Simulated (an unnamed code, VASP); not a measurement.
YCl in VASP and in the unnamed code

```xyz
4
Lattice="1.8886 1.0904 9.2358 -1.8886 1.0904 9.2358 0.0000 -2.1807 9.2358" Properties=species:S:1:pos:R:3 pbc="T T T"
Y     0.0000    0.0000    6.0078
Y     0.0000    0.0000   21.6995
Cl    0.0000    0.0000   10.7587
Cl    0.0000    0.0000   16.9485
```

Change from the starting cell: volume scaled by 1.02, crystal datasets.

Alike in both runs: task electric field gradients; functional PBEsol; k mesh 8 × 8 × 8; occupations fermi-dirac, width 0.02 eV; no spin polarisation.

```csv
,VASP,unnamed code
version,VASP 6.6.1,unnamed code
potentials or method,"VASP PAW PBE potentials, release 64 (Y_sv, Cl), cutoff 520 eV","all-electron PAW with datasets made for the crystal, scalar-relativistic"
```

|  | VASP | unnamed code | unnamed code less VASP |
| --- | --- | --- | --- |
| pressure (GPa) | -1.6 | -1.5 | +0.05 |
| traceless stress, the component that is largest in VASP (GPa) | 1.52 | 1.48 | -0.040 |
| rms of the force components (eV/Å) | 0.081 | 0.087 | +0.0053 |
| size of Vzz on the site where it differs most (V/Å²) | 31.8 | 34.1 | +2.30 |

VASP's potentials were made for PBE, not for PBEsol. Atom by atom the forces differ by 0.005 eV/Å (rms over components). The unnamed code ran all-electron here, and VASP with PAW potentials.

How long it took:

|  | VASP | unnamed code |
| --- | --- | --- |
| wall time | not given | 14 s |
| run on | 1 core | 1 thread |
| processor | Intel Xeon Platinum 8259CL (Skylake/Cascade Lake) | Intel Xeon 6975P-C (Granite Rapids) |
| launch command | `mpirun -np 1 vasp_std > vasp.out` | `dft run input.yaml --threads 1 --pin off --max-ram 4096MiB --backend cpu --events-out ev --progress --plain --runs-dir out` |

Each time is that of a single run on a shared host, so it is rough. A run may also have computed things that aren't shown. The unnamed code was a development build.
